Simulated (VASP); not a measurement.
# CoBiO3 (P4mm) in VASP: single point with LDA+U

Aim: the single point of CoBiO3 with LDA+U.

All numbers are computed with VASP 6.6.1; they aren't measurements. Logs are shortened: lines on timing, memory, paths and dates and some standing lists are left out, and cuts for length are marked.

### 1 The cell of the first run

Symmetry: P4mm, No. 99, tetragonal system. Conventional cell: a = 3.724 Å, b = 3.724 Å, c = 4.021 Å, α = 90.00°, β = 90.00°, γ = 90.00°. Within 2.5 Å of Co (site symmetry 4mm) lie 6 O at 1.85 to 2.17 Å. Bi (site symmetry 4mm) has 12 O at 2.35 to 3.19 Å and 4 Co at 3.15 Å within 3.2 Å. Within 2.5 Å of O (site symmetry 2mm) lie 2 Co at 1.89 Å and 2 Bi at 2.35 Å. O (site symmetry 4mm) has 2 Co at 1.85 to 2.17 Å within 2.5 Å.

### 2 Single point, LDA+U, collinear spin, ferromagnetic start

File INCAR:

```
SYSTEM = CoBiO3
  PREC = Accurate
  ENCUT = 600
  EDIFF = 1E-6
  ISMEAR = 0
  SIGMA = 0.15
  LREAL = .FALSE.
  LASPH = .TRUE.
  NELM = 200
  ALGO = Normal
  ISIF = 2
  LWAVE = .FALSE.
  LCHARG = .TRUE.
  ISPIN = 2
  MAGMOM = 1.8 0 0 0 0
  LORBIT = 11
  LMAXMIX = 4
  LDAU = .TRUE.
  LDAUTYPE = 2
  LDAUL = 2 -1 -1
  LDAUU = 1.5 0 0
  LDAUJ = 0 0 0
  LDAUPRINT = 1
  LELF = .TRUE.
  LVHAR = .TRUE.
  NBANDS = 33
  GGA_COMPAT = .FALSE.
```

File KPOINTS:

```
regular mesh
0
G
  7 7 6
  0 0 0
```

File POSCAR:

```
CoBiO3
1.0
    3.7244440000      0.0000000000      0.0000000000
    0.0000000000      3.7244440000      0.0000000000
    0.0000000000      0.0000000000      4.0208320000
Co Bi O
1 1 3
Direct
    0.5000000000      0.5000000000      0.6228070000
    0.0000000000      0.0000000000      0.0509550000
    0.5000000000      0.0000000000      0.6960850000
    0.0000000000      0.5000000000      0.6960850000
    0.5000000000      0.5000000000      0.1625720000
```

Potentials or basis: VASP PAW LDA potentials, release 64 (Co, Bi_d, O).

Run with:

```
cat potpaw_LDA.64/Co/POTCAR potpaw_LDA.64/Bi_d/POTCAR potpaw_LDA.64/O/POTCAR > POTCAR
mpirun -np 1 vasp_std > vasp.out
```

OUTCAR:

```text
SYSTEM = CoBiO3
   PREC = Accurate
   ENCUT = 600
   EDIFF = 1E-6
   ISMEAR = 0
   LREAL = .FALSE.
   LASPH = .TRUE.
   NELM = 200
   ISIF = 2
   ISPIN = 2
   LORBIT = 11

 ion  position               nearest neighbor table
   1  0.500  0.500  0.623-   5 1.85   4 1.89   3 1.89   3 1.89   4 1.89   5 2.17   2 3.15   2 3.15
                             2 3.15   2 3.15   2 3.50   2 3.50   2 3.50   2 3.50
   2  0.000  0.000  0.051-   3 2.35   4 2.35   4 2.35   3 2.35   5 2.67   5 2.67   5 2.67   5 2.67
                             1 3.15   1 3.15   1 3.15   1 3.15   1 3.50   1 3.50   1 3.50   1 3.50
   3  0.500  0.000  0.696-   1 1.89   1 1.89   2 2.35   2 2.35
   4  0.000  0.500  0.696-   1 1.89   1 1.89   2 2.35   2 2.35
   5  0.500  0.500  0.163-   1 1.85   1 2.17   2 2.67   2 2.67   2 2.67   2 2.67

  LATTYP: Found a simple tetragonal cell.
 ALAT       =     3.7244440000
 C/A-ratio  =     1.0795791264

  Lattice vectors:

 A1 = (   3.7244440000,   0.0000000000,   0.0000000000)
 A2 = (   0.0000000000,   3.7244440000,   0.0000000000)
 A3 = (   0.0000000000,   0.0000000000,   4.0208320000)

Analysis of symmetry for initial positions (statically):
=====================================================================
 Subroutine PRICEL returns:
 Original cell was already a primitive cell.

 Routine SETGRP: Setting up the symmetry group for a
 simple tetragonal supercell.

 Subroutine GETGRP returns: Found  8 space group operations
 (whereof  8 operations were pure point group operations)
 out of a pool of 16 trial point group operations.

The static configuration has the point symmetry C_4v.

Analysis of symmetry for dynamics (positions and initial velocities):
=====================================================================
 Subroutine PRICEL returns:
 Original cell was already a primitive cell.

 Routine SETGRP: Setting up the symmetry group for a
 simple tetragonal supercell.

 Subroutine GETGRP returns: Found  8 space group operations
 (whereof  8 operations were pure point group operations)
 out of a pool of 16 trial point group operations.

The dynamic configuration has the point symmetry C_4v.

Analysis of structural, dynamic, and magnetic symmetry:
=====================================================================
 Subroutine PRICEL returns:
 Original cell was already a primitive cell.

 Routine SETGRP: Setting up the symmetry group for a
 simple tetragonal supercell.

 Subroutine GETGRP returns: Found  8 space group operations
 (whereof  8 operations were pure point group operations)
 out of a pool of 16 trial point group operations.

The overall configuration has the point symmetry C_4v.

 Subroutine INISYM returns: Found  8 space group operations
 (whereof  8 operations are pure point group operations),
 and found     1 'primitive' translations

----------------------------------------------------------------------------------------

                                     Primitive cell

  volume of cell :      55.7749

  direct lattice vectors                    reciprocal lattice vectors
     3.724444000  0.000000000  0.000000000     0.268496452  0.000000000  0.000000000
     0.000000000  3.724444000  0.000000000     0.000000000  0.268496452  0.000000000
     0.000000000  0.000000000  4.020832000     0.000000000  0.000000000  0.248704746

  length of vectors
     3.724444000  3.724444000  4.020832000     0.268496452  0.268496452  0.248704746

  position of ions in fractional coordinates (direct lattice)
     0.500000000  0.500000000  0.622807000
     0.000000000  0.000000000  0.050955000
     0.500000000  0.000000000  0.696085000
     0.000000000  0.500000000  0.696085000
     0.500000000  0.500000000  0.162572000
[... 92 lines left out ...]
   NUPDOWN=      -1.0000    fix difference up-down
   EMIN   =  10.00;   EMAX   =-10.00  energy-range for DOS
   EFERMI =   0.00;   METHOD = LEGACY
   ISMEAR =     0;   SIGMA  =   0.15  broadening in eV -4-tet -1-fermi 0-gaus
   EFERMI_NEDOS =   21; number of points for ismear=-14 and -15
   IALGO  =     38    algorithm
   IMIX   =      4    mixing-type and parameters
     AMIX     =   0.40;   BMIX     =  1.00
     AMIX_MAG =   1.60;   BMIX_MAG =  1.00
  volume/ion in A,a.u.               =      11.15        75.28
  Fermi-wavevector in a.u.,A,eV,Ry     =   1.489401  2.814560 30.182014  2.218315
  Thomas-Fermi vector in A             =   2.602314
   LORBIT       =     11    0 simple, 1 ext, 2 COOP (PROOUT), +10 PAW based schemes
 LDA+U is selected, type is set to LDAUTYPE =  2
   angular momentum for each species LDAUL =     2   -1   -1
   U (eV)           for each species LDAUU =   1.5  0.0  0.0
   J (eV)           for each species LDAUJ =   0.0  0.0  0.0
   GGA     = CA    functional components
   LHFCALC =     F    Hartree Fock is set to
   AEXX    =    0.0000 exact exchange contribution
   IVDW    =     0    specifies the selected vdW correction
   LEPSILON=     F    determine dielectric tensor
   LRPA    =     F    only Hartree local field effects (RPA)
 spin polarized calculation
 Gauss-broadening in eV      SIGMA  =   0.15
  energy-cutoff  :      600.00
  volume of cell :       55.77
 maximum number of plane-waves:      1882
 NGX is ok and might be reduce to    30

atom =   1  type =  1  l = 2

 onsite density matrix

spin component  1

  0.9616  0.0000  0.0000  0.0000 -0.0000
  0.0000  0.9337 -0.0000  0.0000 -0.0000
  0.0000 -0.0000  0.4385 -0.0000  0.0000
  0.0000  0.0000 -0.0000  0.9337 -0.0000
 -0.0000 -0.0000  0.0000 -0.0000  0.4288

spin component  2

  0.9616 -0.0000  0.0000  0.0000 -0.0000
 -0.0000  0.9337  0.0000  0.0000 -0.0000
  0.0000  0.0000  0.4366 -0.0000  0.0000
  0.0000  0.0000 -0.0000  0.9337  0.0000
 -0.0000 -0.0000  0.0000  0.0000  0.4285

 occupancies and eigenvectors

  o =  0.4285  v =  0.0000  0.0000  0.0000  0.0000  0.0000  0.0000  0.0000  0.0000 -0.0000 -1.0000      0.0000  0.0000  0.0000  0.0000  0.0000  0.0000  0.0000  0.0000  0.0000  0.0000
  o =  0.4288  v =  0.0000  0.0000 -0.0000  0.0000  1.0000  0.0000  0.0000  0.0000  0.0000  0.0000      0.0000  0.0000  0.0000  0.0000  0.0000  0.0000  0.0000  0.0000  0.0000  0.0000
  o =  0.4366  v =  0.0000  0.0000  0.0000  0.0000  0.0000  0.0000 -0.0000 -1.0000  0.0000 -0.0000      0.0000  0.0000  0.0000  0.0000  0.0000  0.0000  0.0000  0.0000  0.0000  0.0000
  o =  0.4385  v =  0.0000 -0.0000 -1.0000  0.0000 -0.0000  0.0000  0.0000  0.0000  0.0000  0.0000      0.0000  0.0000  0.0000  0.0000  0.0000  0.0000  0.0000  0.0000  0.0000  0.0000
  o =  0.9337  v =  0.0000 -0.1790  0.0000  0.9839 -0.0000  0.0000  0.0000  0.0000  0.0000  0.0000      0.0000  0.0000  0.0000  0.0000  0.0000  0.0000  0.0000  0.0000  0.0000  0.0000
  o =  0.9337  v =  0.0000 -0.9839 -0.0000 -0.1790  0.0000  0.0000  0.0000  0.0000  0.0000  0.0000      0.0000  0.0000  0.0000  0.0000  0.0000  0.0000  0.0000  0.0000  0.0000  0.0000
  o =  0.9337  v =  0.0000  0.0000  0.0000  0.0000  0.0000  0.0000  0.2464  0.0000  0.9692 -0.0000      0.0000  0.0000  0.0000  0.0000  0.0000  0.0000  0.0000  0.0000  0.0000  0.0000
  o =  0.9337  v =  0.0000  0.0000  0.0000  0.0000  0.0000  0.0000  0.9692 -0.0000 -0.2464  0.0000      0.0000  0.0000  0.0000  0.0000  0.0000  0.0000  0.0000  0.0000  0.0000  0.0000
  o =  0.9616  v =  1.0000  0.0000  0.0000  0.0000  0.0000  0.0000  0.0000  0.0000  0.0000  0.0000      0.0000  0.0000  0.0000  0.0000  0.0000  0.0000  0.0000  0.0000  0.0000  0.0000
  o =  0.9616  v =  0.0000  0.0000  0.0000  0.0000  0.0000  1.0000  0.0000  0.0000  0.0000  0.0000      0.0000  0.0000  0.0000  0.0000  0.0000  0.0000  0.0000  0.0000  0.0000  0.0000

 number of electron      41.9999981 magnetization       0.0015900

 Free energy of the ion-electron system (eV)
  ---------------------------------------------------
  ext. energy  EPLUGINS =         0.00000000
  ---------------------------------------------------
  free energy    TOTEN  =       -34.20436722 eV

  energy without entropy =      -34.19088345  energy(sigma->0) =      -34.19762534

 E-fermi :   7.7900     XC(G=0): -12.4827

 val. band max:        7.7514853773   @ k =   0.4286   0.4286   0.0000
 cond. band min:       7.7918161789   @ k =   0.4286   0.0000   0.0000
 fundamental gap:      0.0403308016
 Fermi energy:         7.7900034639

 spin component 1

 k-point     1 :       0.0000    0.0000    0.0000
  band No.  band energies     occupation
      1     -15.0540      1.00000
      2     -14.9587      1.00000
      3     -14.9013      1.00000
      4     -14.9013      1.00000
      5     -14.8513      1.00000
      6     -12.1728      1.00000
[... 1721 lines left out ...]
     32      22.9558      0.00000
     33      23.2600      0.00000

 [... further k-points ...]

------------------------ aborting loop because EDIFF is reached ----------------------------------------

  FORCE on cell =-STRESS in cart. coord.  units (eV):
  Direction    XX          YY          ZZ          XY          YZ          ZX
  --------------------------------------------------------------------------------------
  -------------------------------------------------------------------------------------
  Total       -2.9660389     -2.9660389     -2.2278925      0.0000000      0.0000000      0.0000000
  in kB      -85.2017674    -85.2017674    -63.9979401      0.0000000      0.0000000      0.0000000
  external PRESSURE =     -78.1338249 kB  Pullay stress =       0.0000000 kB

 VOLUME and BASIS-vectors are now :
 -----------------------------------------------------------------------------
  energy-cutoff  :      600.00
  volume of cell :       55.77
      direct lattice vectors                 reciprocal lattice vectors
     3.724444000  0.000000000  0.000000000     0.268496452  0.000000000  0.000000000
     0.000000000  3.724444000  0.000000000     0.000000000  0.268496452  0.000000000
     0.000000000  0.000000000  4.020832000     0.000000000  0.000000000  0.248704746

 POSITION                                       TOTAL-FORCE (eV/Angst)
 -----------------------------------------------------------------------------------
      1.86222      1.86222      2.50420         0.000000     -0.000000     -0.279607
      0.00000      0.00000      0.20488        -0.000000      0.000000     -0.063438
      1.86222      0.00000      2.79884         0.000000     -0.000000      0.100602
      0.00000      1.86222      2.79884         0.000000      0.000000      0.100602
      1.86222      1.86222      0.65367         0.000000      0.000000      0.141840
 -----------------------------------------------------------------------------------
    total drift:                                0.000000      0.000000     -0.000515

  FREE ENERGIE OF THE ION-ELECTRON SYSTEM (eV)
  ---------------------------------------------------
  free  energy   TOTEN  =       -34.2043672190 eV

  energy  without entropy=      -34.1908834512  energy(sigma->0) =      -34.19762534

 total charge

# of ion       s       p       d       tot
------------------------------------------
    1        0.414   0.635   7.354   8.402
    2        1.645   0.852  10.018  12.514
    3        1.556   3.418   0.000   4.974
    4        1.556   3.418   0.000   4.974
    5        1.555   3.364   0.000   4.919
--------------------------------------------------
tot          6.726  11.686  17.372  35.784

 magnetization (x)

# of ion       s       p       d       tot
------------------------------------------
    1        0.000   0.000   0.002   0.002
    2        0.000   0.000   0.000   0.000
    3        0.000  -0.000   0.000  -0.000
    4        0.000  -0.000   0.000  -0.000
    5        0.000  -0.000   0.000  -0.000
--------------------------------------------------
tot          0.000  -0.000   0.002   0.001
```

Run time: 3.3 min. Hardware: 1 thread of AMD EPYC 7R43 (Zen 3), shared host; peak memory 0.22 GiB.

Results:

```yaml
Free_energy: -34.2044 eV
Pressure: -7.8 GPa
Largest_force: 0.280 eV/Å
Band_gap_on_the_k_mesh: zero (filled and empty bands overlap)
Net_moment: 0.00 μB per cell
Valence_electrons_inside_the_program's_atomic_spheres: Co 8.40; Bi 12.51; O 4.97, 4.92 (each value once)
```

Forces on the atoms (eV/Å):
```
Co   0.000  0.000 -0.280
Bi   0.000  0.000 -0.063
O    0.000  0.000  0.101
O    0.000  0.000  0.101
O    0.000  0.000  0.142
```

Stress tensor (GPa, compression positive):
```
-8.52  0.00  0.00
 0.00 -8.52  0.00
 0.00  0.00 -6.40
```

Levels at points of the mesh, in eV from the Fermi level:
Spin up:
```tsv
k point	band 18	band 19	band 20	band 21	band 22	band 23	band 24	band 25
(0.00, 0.00, 0.00)	-2.50	-1.96	-0.83	-0.83	0.14	0.19	4.12	6.33
(0.00, 0.00, 0.50)	-1.96	-1.95	-0.36	-0.36	0.16	0.95	1.70	5.39
```
Spin down:
```
           k point  band 17  band 18  band 19  band 20  band 21  band 22  band 23  band 24  band 25  band 26
(0.00, 0.00, 0.00)    -2.56    -2.50    -1.96    -0.83    -0.83     0.14     0.20     4.12     6.33     6.33
(0.00, 0.00, 0.50)    -2.57    -1.96    -1.95    -0.36    -0.36     0.17     0.95     1.70     5.39     5.39
```

Eigenvalues of the final occupation matrices:
```
    site  spin  trace               eigenvalues
site 1 d     1   3.70  0.43 0.44 0.93 0.93 0.96
site 1 d     2   3.69  0.43 0.44 0.93 0.93 0.96
```

Caveat: the cell stands under tension; the moments typed at the start vanished in this run; spin-orbit coupling is left out, which moves the levels of the heavy elements. The state reached can hang on the start; a lower one may exist.

The gap in the log of VASP goes by the Fermi energy; the results here count the filled bands.